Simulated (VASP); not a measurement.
As:

```
As
1.0
     2.91714    0.00000    0.00000
    -1.45857    2.52631    0.00000
     0.00000    0.00000    2.72570
As
1
Cartesian
  0.0000 0.0000 0.0000
```

This isn't the form of As at room conditions, which is rhombohedral.

* Program: VASP 6.6.1
* Task: relaxation of cell and atoms
* Functional: r2SCAN
* Potentials or basis: VASP PAW PBE potentials, release 64 (As)
* Cutoff: 600 eV
* k mesh: 21 × 21 × 20
* Occupations: gaussian, width 0.1 eV
* Spin: no spin polarisation

At the start: pressure -1.8 GPa; volume 20.09 Å³/atom.

Problem. Where does the relaxation end?

Solution. Over 3 steps the energy falls by 3.4 meV/atom and the volume is 19.65 Å³/atom (-2.2 %); space group P6/mmm (No. 191, to 0.1 Å) before and after.

The path:
```tsv
step	energy change (eV)	largest force (eV/Å)	pressure (GPa)	volume (Å³)
1	0.0000	0.0000	-1.80	20.09
2	-0.0024	0.0000	0.99	19.44
3	-0.0034	0.0000	-0.01	19.65
```

Final structure:
```
CELL_PARAMETERS angstrom
2.88730 0.00000 0.00000
-1.44365 2.50048 0.00000
0.00000 0.00000 2.72227
ATOMIC_POSITIONS crystal
As 0.00000 0.00000 0.00000
```

Caveat: the PAW data sets were made with another functional, which shifts forces and pressure a little; an odd number of electrons without spin polarisation forces a metal; a magnetic or distorted state may lie lower.

Timing: the r2SCAN cell relaxation behind this needed 4.9 min of wall time on one MPI rank of AMD EPYC 9R45 (Zen 5). Command: `mpirun -np 1 vasp_std > vasp.out`. The host was shared, so the time is rough.
